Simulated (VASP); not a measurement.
# Al (Fm-3m) in VASP: single point with r2SCAN+rVV10

Aim: the single point of Al with r2SCAN+rVV10.

All numbers are computed with VASP 6.6.1; they aren't measurements. Logs are shortened: lines on timing, memory, paths and dates and some standing lists are left out, and cuts for length are marked.

## Step 1: The cell of the first run

It takes space group Fm-3m (No. 225, cubic). The conventional cell has a = 4.020 Å, b = 4.020 Å, c = 4.020 Å, α = 90.00°, β = 90.00°, γ = 90.00°. Al (site symmetry m-3m) has 12 Al at 2.84 Å within 3.7 Å.

## Step 2: Single point, r2SCAN+rVV10

Contents of POSCAR:

```
Al
1.0
    0.0000000000      2.0100000000      2.0100000000
    2.0100000000      0.0000000000      2.0100000000
    2.0100000000      2.0100000000      0.0000000000
Al
1
Direct
    0.0000000000      0.0000000000      0.0000000000
```

Contents of INCAR.step1:

```
PREC = Accurate ; ENCUT = 550
ISMEAR = 0 ; SIGMA = 0.1
LREAL = False ; LASPH = True
NELM = 120 ; NBANDS = 8
GGA = PE ; ALGO = Normal
EDIFF = 1E-5 ; LWAVE = True
LCHARG = False ; GGA_COMPAT = False
```

Contents of INCAR.step2:

```
PREC = Accurate ; ENCUT = 550
EDIFF = 1E-6 ; ISMEAR = 0
SIGMA = 0.1 ; LREAL = False
LASPH = True ; NELM = 120
ALGO = Normal ; ISIF = 2
LWAVE = False ; LCHARG = False
METAGGA = R2SCAN ; LMIXTAU = True
LUSE_VDW = True ; IVDW_NL = 2
BPARAM = 11.95 ; CPARAM = 0.0093
NBANDS = 8 ; ISTART = 1
GGA_COMPAT = False
```

Contents of KPOINTS:

```
Automatic mesh
0
Gamma
  8 8 8
```

Potentials or basis: VASP PAW PBE potentials, release 64 (Al).

The run is started by

```sh
$ cat potpaw_PBE.64/Al/POTCAR > POTCAR
$ cp INCAR.step1 INCAR
$ mpirun -np 1 vasp_std > vasp.out
$ cp INCAR.step2 INCAR
$ mpirun -np 1 vasp_std > vasp.out
```

OUTCAR:

```text
PREC = Accurate
   ENCUT = 550
   EDIFF = 1E-6
   ISMEAR = 0
   LREAL = False
   LASPH = True
   NELM = 120
   ISIF = 2
   METAGGA = R2SCAN
   IVDW_NL = 2
   BPARAM = 11.95
   ISTART = 1

 ion  position               nearest neighbor table
   1  0.000  0.000  0.000-

  LATTYP: Found a face centered cubic cell.
 ALAT       =     4.0200000000

  Lattice vectors:

 A1 = (   0.0000000000,   2.0100000000,   2.0100000000)
 A2 = (   2.0100000000,   0.0000000000,   2.0100000000)
 A3 = (   2.0100000000,   2.0100000000,   0.0000000000)

Analysis of symmetry for initial positions (statically):
=====================================================================
 Subroutine PRICEL returns:
 Original cell was already a primitive cell.

 Routine SETGRP: Setting up the symmetry group for a
 face centered cubic supercell.

 Subroutine GETGRP returns: Found 48 space group operations
 (whereof 48 operations were pure point group operations)
 out of a pool of 48 trial point group operations.

The static configuration has the point symmetry O_h .

Analysis of symmetry for dynamics (positions and initial velocities):
=====================================================================
 Subroutine PRICEL returns:
 Original cell was already a primitive cell.

 Routine SETGRP: Setting up the symmetry group for a
 face centered cubic supercell.

 Subroutine GETGRP returns: Found 48 space group operations
 (whereof 48 operations were pure point group operations)
 out of a pool of 48 trial point group operations.

The dynamic configuration has the point symmetry O_h .

 Subroutine INISYM returns: Found 48 space group operations
 (whereof 48 operations are pure point group operations),
 and found     1 'primitive' translations

----------------------------------------------------------------------------------------

                                     Primitive cell

  volume of cell :      16.2412

  direct lattice vectors                    reciprocal lattice vectors
     0.000000000  2.010000000  2.010000000    -0.248756219  0.248756219  0.248756219
     2.010000000  0.000000000  2.010000000     0.248756219 -0.248756219  0.248756219
     2.010000000  2.010000000  0.000000000     0.248756219  0.248756219 -0.248756219

  length of vectors
     2.842569260  2.842569260  2.842569260     0.430858410  0.430858410  0.430858410

  position of ions in fractional coordinates (direct lattice)
     0.000000000  0.000000000  0.000000000

  ion indices of the primitive-cell ions
   primitive index   ion index
                 1           1

----------------------------------------------------------------------------------------

 KPOINTS: Automatic mesh

Automatic generation of k-mesh.
 Grid dimensions read from file:
 generate k-points for:    8    8    8

 Generating k-lattice:

  Cartesian coordinates                     Fractional coordinates (reciprocal lattice)
    -0.031094527  0.031094527  0.031094527     0.125000000  0.000000000  0.000000000
     0.031094527 -0.031094527  0.031094527     0.000000000  0.125000000  0.000000000
     0.031094527  0.031094527 -0.031094527     0.000000000  0.000000000  0.125000000

  Length of vectors
     0.053857301  0.053857301  0.053857301

  Shift w.r.t. Gamma in fractional coordinates (k-lattice)
     0.000000000  0.000000000  0.000000000

 Subroutine IBZKPT returns following result:
 ===========================================

 Found     29 irreducible k-points:

 Following reciprocal coordinates:
            Coordinates               Weight
  0.000000  0.000000  0.000000      1.000000
  0.125000  0.000000  0.000000      8.000000
  0.250000  0.000000  0.000000      8.000000
  0.375000  0.000000  0.000000      8.000000
  0.500000  0.000000  0.000000      4.000000
  0.125000  0.125000  0.000000      6.000000
[... 16 lines left out ...]
  0.500000  0.250000  0.125000     48.000000
 -0.375000  0.250000  0.125000     24.000000
 [... further k-points ...]
   k-points           NKPTS =     29   k-points in BZ     NKDIM =     29   number of bands    NBANDS=      8
   number of dos      NEDOS =    301   number of ions     NIONS =      1
   total plane-waves  NPLWV =  13824
   dimension x,y,z NGX =    24 NGY =   24 NGZ =   24
   dimension x,y,z NGXF=    48 NGYF=   48 NGZF=   48
   ions per type =               1
   NGX,Y,Z   is equivalent  to a cutoff of  14.04, 14.04, 14.04 a.u.
   NGXF,Y,Z  is equivalent  to a cutoff of  28.07, 28.07, 28.07 a.u.
 SYSTEM =  unknown system
   PREC   = accura    normal or accurate (medium, high low for compatibility)
   ISTART =      1    job   : 0-new  1-cont  2-samecut
   ICHARG =      0    charge: 1-file 2-atom 10-const
   ISPIN  =      1    spin polarized calculation?
   LNONCOLLINEAR =      F non collinear calculations
   LSORBIT =      F    spin-orbit coupling
   LASPH  =      T    aspherical Exc in radial PAW
   ENCUT  =  550.0 eV  40.42 Ry    6.36 a.u.   5.44  5.44  5.44*2*pi/ulx,y,z
   NELM   =    120;   NELMIN=  2; NELMDL=  0     # of ELM steps
   EDIFF  = 0.1E-05   stopping-criterion for ELM
   LREAL  =      F    real-space projection
   EDIFFG = 0.1E-04   stopping-criterion for IOM
   NSW    =      0    number of steps for IOM
   IBRION =     -1    ionic relax: 0-MD 1-quasi-New 2-CG
   NFREE  =      0    steps in history (QN), initial steepest desc. (CG)
   ISIF   =      2    stress and relaxation
   ISYM   =      2    0-nonsym 1-usesym 2-fastsym
   POTIM  = 0.5000    time-step for ionic-motion
   TEBEG  =    0.0;   TEEND  =   0.0 temperature during run
   PSTRESS=    0.0 pullay stress
   NELECT =       3.0000    total number of electrons
   NUPDOWN=      -1.0000    fix difference up-down
   EMIN   =  10.00;   EMAX   =-10.00  energy-range for DOS
   EFERMI =   0.00;   METHOD = LEGACY
   ISMEAR =     0;   SIGMA  =   0.10  broadening in eV -4-tet -1-fermi 0-gaus
   EFERMI_NEDOS =   21; number of points for ismear=-14 and -15
   IALGO  =     38    algorithm
   IMIX   =      4    mixing-type and parameters
     AMIX     =   0.40;   BMIX     =  1.00
     AMIX_MAG =   1.60;   BMIX_MAG =  1.00
  volume/ion in A,a.u.               =      16.24       109.60
  Fermi-wavevector in a.u.,A,eV,Ry     =   0.932343  1.761873 11.827055  0.869264
  Thomas-Fermi vector in A             =   2.058931
   LORBIT       =      0    0 simple, 1 ext, 2 COOP (PROOUT), +10 PAW based schemes
   METAGGA = R2SCAN    functional components
   LHFCALC =     F    Hartree Fock is set to
   AEXX    =    0.0000 exact exchange contribution
   IVDW_NL    =     2    kernel type
   BPARAM     =11.9500
   IVDW    =     0    specifies the selected vdW correction
   LEPSILON=     F    determine dielectric tensor
   LRPA    =     F    only Hartree local field effects (RPA)
 non-spin polarized calculation
 Gauss-broadening in eV      SIGMA  =   0.10
  energy-cutoff  :      550.00
  volume of cell :       16.24
 maximum number of plane-waves:       531
 NGX is ok and might be reduce to    24

 number of electron       3.0000000 magnetization

 Free energy of the ion-electron system (eV)
  ---------------------------------------------------
  ext. energy  EPLUGINS =         0.00000000
  ---------------------------------------------------
  free energy    TOTEN  =        -6.66228090 eV

  energy without entropy =       -6.65997723  energy(sigma->0) =       -6.66112906

 E-fermi :   8.2060     XC(G=0): -10.9714

 val. band max:        8.1796892608   @ k =  -0.2500   0.5000   0.2500
 cond. band min:       8.3128996683   @ k =   0.5000   0.2500   0.1250
 fundamental gap:      0.1332104075
 Fermi energy:         8.2059671072

 k-point     1 :       0.0000    0.0000    0.0000
  band No.  band energies     occupation
      1      -3.7770      2.00000
      2      21.5874      0.00000
      3      21.5874      0.00000
      4      21.5874      0.00000
      5      23.6117      0.00000
      6      23.6117      0.00000
      7      23.6117      0.00000
      8      25.6557      0.00000

 k-point     2 :       0.1250    0.0000    0.0000
  band No.  band energies     occupation
      1      -3.3212      2.00000
      2      17.0843      0.00000
      3      20.7019      0.00000
      4      20.7019      0.00000
      5      24.0626      0.00000
      6      25.1715      0.00000
      7      25.1715      0.00000
      8      27.0430      0.00000

 k-point     3 :       0.2500    0.0000    0.0000
  band No.  band energies     occupation
      1      -1.9627      2.00000
      2      11.8669      0.00000
      3      19.9179      0.00000
      4      19.9179      0.00000
      5      23.6376      0.00000
      6      24.0657      0.00000
      7      24.0657      0.00000
      8      28.3629      0.00000

 k-point     4 :       0.3750    0.0000    0.0000
  band No.  band energies     occupation
      1       0.2724      2.00000
      2       7.2552      2.00000
      3      19.8232      0.00000
      4      19.8232      0.00000
      5      21.9309      0.00000
      6      21.9309      0.00000
      7      23.6845      0.00000
      8      26.1746      0.00000

 k-point     5 :       0.5000    0.0000    0.0000
  band No.  band energies     occupation
      1       3.1109      2.00000
      2       3.6190      2.00000
      3      20.3288      0.00000
      4      20.3288      0.00000
      5      20.6665      0.00000
      6      20.6665      0.00000
      7      24.2436      0.00000
      8      24.8467      0.00000

 k-point     6 :       0.1250    0.1250    0.0000
  band No.  band energies     occupation
      1      -3.1696      2.00000
      2      18.8494      0.00000
      3      18.8494      0.00000
      4      18.9168      0.00000
      5      22.3727      0.00000
      6      23.8611      0.00000
      7      27.2196      0.00000
      8      27.2196      0.00000

 k-point     7 :       0.2500    0.1250    0.0000
  band No.  band energies     occupation
      1      -2.1131      2.00000
      2      13.8506      0.00000
      3      17.7206      0.00000
      4      19.2555      0.00000
      5      20.7109      0.00000
      6      23.5136      0.00000
      7      27.6129      0.00000
      8      27.7694      0.00000
[... 133 lines left out ...]
 k-point    20 :      -0.3750    0.3750    0.0000
  band No.  band energies     occupation
      1       6.0904      2.00000
      2       6.6134      2.00000
      3       7.9346      1.99988
      4      15.2895      0.00000
      5      17.0515      0.00000
      6      25.1283      0.00000
      7      31.6397      0.00000
      8      31.8376      0.00000

 k-point    21 :       0.5000    0.5000    0.0000
  band No.  band energies     occupation
      1       4.9759      2.00000
      2       6.5172      2.00000
      3      13.6444      0.00000
      4      14.2517      0.00000
      5      14.2517      0.00000
      6      18.2408      0.00000
      7      35.3691      0.00000
      8      36.9148      0.00000

 k-point    22 :       0.3750    0.2500    0.1250
  band No.  band energies     occupation
      1      -0.7663      2.00000
      2      12.2476      0.00000
      3      13.9037      0.00000
      4      17.6636      0.00000
      5      21.1481      0.00000
      6      23.3460      0.00000
      7      26.3975      0.00000
      8      29.9883      0.00000

 k-point    23 :       0.5000    0.2500    0.1250
  band No.  band energies     occupation
      1       1.4479      2.00000
      2       8.3129      0.13047
      3      13.1127      0.00000
      4      15.4020      0.00000
      5      21.9162      0.00000
      6      24.1859      0.00000
      7      26.5151      0.00000
      8      30.7297      0.00000

 k-point    24 :      -0.3750    0.2500    0.1250
  band No.  band energies     occupation
      1       4.2413      2.00000
      2       4.7712      2.00000
      3      13.4153      0.00000
      4      14.2378      0.00000
      5      22.5569      0.00000
      6      22.9034      0.00000
      7      30.1005      0.00000
      8      30.3305      0.00000

 [... further k-points ...]

------------------------ aborting loop because EDIFF is reached ----------------------------------------

  FORCE on cell =-STRESS in cart. coord.  units (eV):
  Direction    XX          YY          ZZ          XY          YZ          ZX
  --------------------------------------------------------------------------------------
  -------------------------------------------------------------------------------------
  Total       -0.2074631     -0.2074631     -0.2074631     -0.0000000     -0.0000000      0.0000000
  in kB      -20.4660108    -20.4660108    -20.4660108     -0.0000000     -0.0000000      0.0000000
  external PRESSURE =     -20.4660108 kB  Pullay stress =       0.0000000 kB

 VOLUME and BASIS-vectors are now :
 -----------------------------------------------------------------------------
  energy-cutoff  :      550.00
  volume of cell :       16.24
      direct lattice vectors                 reciprocal lattice vectors
     0.000000000  2.010000000  2.010000000    -0.248756219  0.248756219  0.248756219
     2.010000000  0.000000000  2.010000000     0.248756219 -0.248756219  0.248756219
     2.010000000  2.010000000  0.000000000     0.248756219  0.248756219 -0.248756219

 POSITION                                       TOTAL-FORCE (eV/Angst)
 -----------------------------------------------------------------------------------
      0.00000      0.00000      0.00000         0.000000     -0.000000      0.000000
 -----------------------------------------------------------------------------------
    total drift:                                0.000000     -0.000000     -0.000000

  FREE ENERGIE OF THE ION-ELECTRON SYSTEM (eV)
  ---------------------------------------------------
  free  energy   TOTEN  =        -6.6622808958 eV

  energy  without entropy=       -6.6599772340  energy(sigma->0) =       -6.66112906
```

It took 38 s on 1 thread of Intel Xeon 8481C, shared host; peak memory 0.2 GiB.

Results:

- Free energy: -6.6623 eV
- Pressure: -2.0 GPa
- Band gap on the k mesh: zero (an odd number of electrons rules out a gap without spin polarisation)

Caveat: the PAW data sets were made with another functional, which shifts forces and pressure a little.

The gap in the log of VASP goes by the Fermi energy; the results here count the filled bands.